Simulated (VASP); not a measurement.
## Pb: single point with r2SCANh

The system is Pb.

```
CELL_PARAMETERS angstrom
0.00000 2.47502 2.47502
2.47502 0.00000 2.47502
2.47502 2.47502 0.00000
ATOMIC_POSITIONS crystal
Pb 0.00000 0.00000 0.00000
```

* Program: VASP 6.6.1
* Task: single point
* Functional: r2SCANh
* Potentials or basis: VASP PAW PBE potentials, release 64 (Pb_d)
* Cutoff: 520 eV
* k mesh: 7 × 7 × 7
* Occupations: fermi-dirac, width 0.15 eV
* Spin: no spin polarisation

```
Pressure               : 1.4 GPa
Band gap on the k mesh : zero (bands 7 and 8 overlap by 9.83 eV)
```

Levels at points of the mesh, in eV from the Fermi level:
```csv
k point,band 5,band 6,band 7,band 8,band 9,band 10
"(0.00, 0.00, 0.00)",-18.50,-13.03,8.07,8.07,8.07,10.70
```

Run time: 19 min on 1 thread of Intel(R) Xeon(R) 6975P-C (Granite Rapids), on a shared host, peak memory 0.19 GiB.

Caveat: the PAW data sets were made with another functional, which shifts forces and pressure a little; spin-orbit coupling is left out, which moves the levels of the heavy elements.
